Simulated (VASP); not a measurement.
SrCl2, 3 atoms in the cell. It takes space group Fm-3m (No. 225, cubic). The conventional cell has a = 7.132 Å, b = 7.132 Å, c = 7.132 Å, α = 90.00°, β = 90.00°, γ = 90.00°. Sr (site symmetry m-3m) has 8 Cl at 3.09 Å within 4.1 Å. Within 4.1 Å of Cl (site symmetry -43m) lie 4 Sr at 3.09 Å and 6 Cl at 3.57 Å. 

```yaml
Program: VASP 6.6.1
Task: relaxation of the atoms
Functional: r2SCAN
Potentials_or_basis: VASP PAW PBE potentials, release 64 (Sr_sv, Cl)
Cutoff: 520 eV
k_mesh: 8 × 8 × 8
Occupations: fermi-dirac, width 0.02 eV
Spin: no spin polarisation
Dipole_correction: no
Further_INCAR_settings: ALGO = Normal; EDIFF = 1e-06; IBRION = 2; EDIFFG = -0.01; NSW = 50
```

Potentials or basis: VASP PAW PBE potentials, release 64 (Sr_sv, Cl).

Launch:

```sh
$ cat potpaw_PBE.64/Sr_sv/POTCAR potpaw_PBE.64/Cl/POTCAR > POTCAR
$ cp INCAR.step1 INCAR
$ mpirun -np 1 vasp_std > vasp.out
$ cp INCAR.step2 INCAR
$ mpirun -np 1 vasp_std > vasp.out
```

Hardware: 1 thread of Intel Xeon 8259CL, on a shared host.

Question: How long does it take, and how much memory?

Answer: It took 3.5 min on 1 thread of Intel Xeon 8259CL (shared host), peak memory 0.27 GiB. Counts: k points 29, ion steps 1.
